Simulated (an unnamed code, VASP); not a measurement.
AlN in VASP and in the unnamed code

```xyz
4
Lattice="3.1067 0.0000 0.0000 -1.5533 2.6905 0.0000 0.0000 0.0000 4.9786" Properties=species:S:1:pos:R:3 pbc="T T T"
Al    0.0000    1.7937   -0.0164
Al    1.5533    0.8968    2.4729
N     0.0000    1.7937    1.8834
N     1.5533    0.8968    4.3727
```

Alike in both runs: task single point; functional r2SCAN; k mesh 6 × 6 × 4; occupations methfessel-paxton of order 1, width 0.001 eV; no spin polarisation.

|  | VASP | unnamed code |
| --- | --- | --- |
| version | VASP 6.6.1 | unnamed code |
| potentials or method | VASP PAW PBE potentials, release 64 (Al, N) | plane waves |
| plane-wave cutoff (eV) | 660 | 500 |
| valence electrons in the cell | 16 | 16 |

```tsv
	VASP	unnamed code	unnamed code less VASP
gap on the k mesh at the Fermi level (eV)	4.92	4.88	-0.040
pressure (GPa)	-0.4	0.0	+0.36
```

VASP's potentials were made for PBE, not for r2SCAN.

How long it took:

- unnamed code: 1.9 s of wall time on 4 threads of an Arm Neoverse N1, started by `dft run input.yaml --threads 4 --pin off --max-ram 3686MiB --backend cpu --events-out ev --progress --plain --runs-dir out`.

Each time is that of a single run on a shared host, so it is rough. A time includes anything else that the run computed. The unnamed code was a development build.
